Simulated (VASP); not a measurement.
A run of VASP 6.6.1 is set up as follows.

Contents of INCAR:

```
PREC     = Accurate       # precision mode
ENCUT    = 400            # plane-wave cutoff, eV
EDIFF    = 1E-6           # SCF threshold, eV
ISMEAR   = 0              # smearing method
SIGMA    = 0.05           # smearing width, eV
LREAL    = False          # projectors in reciprocal space
LASPH    = True           # aspherical terms in the spheres
NELM     = 120            # most SCF steps
ALGO     = Normal         # electronic algorithm
ISIF     = 2              # what is computed and relaxed
LWAVE    = False          # write WAVECAR
LCHARG   = False          # write CHGCAR
LDIPOL   = True         
IDIPOL   = 3            
DIPOL    = 0.5 0.5 0.499
GGA      = PE             # functional
NBANDS   = 51             # bands
GGA_COMPAT= False        
NELMDL   = -8
```

KPOINTS

```
regular mesh
0
Gamma
  7 7 1
```

File POSCAR:

```
Ti3Sb
1.0
    3.9207546600      0.0000000000      0.0000000000
    0.0000000000      3.9207546600      0.0000000000
    0.0000000000      0.0000000000     25.3682418740
Ti Sb
6 2
Direct
    0.0000000000      0.5000000000      0.3547742900
    0.5000000000      0.0000000000      0.3547742900
    0.5000000000      0.5000000000      0.4540976200
    0.0000000000      0.0000000000      0.5469984090
    0.5000000000      0.0000000000      0.6426392210
    0.0000000000      0.5000000000      0.6426392210
    0.0000000000      0.0000000000      0.4363001200
    0.5000000000      0.5000000000      0.5630931836
```

Potentials or basis: VASP PAW PBE potentials, release 64 (Ti_sv, Sb).

Command:

```bash
$ cat potpaw_PBE.64/Ti_sv/POTCAR potpaw_PBE.64/Sb/POTCAR > POTCAR
$ mpirun -np 1 vasp_std > vasp.out
```

(1) Predict the band gap on the k mesh.

(2) Predict the largest force.

Results:

(1) zero (bands 41 and 42 overlap by 0.24 eV).

(2) 0.307 eV/Å.

Caveat: spin-orbit coupling is left out, which moves the levels of the heavy elements.

Time and hardware: the PBE single point behind this (8 atoms in its input) took 5.7 min of wall time on one MPI rank of Intel Xeon 8481C. The host was shared with other jobs.
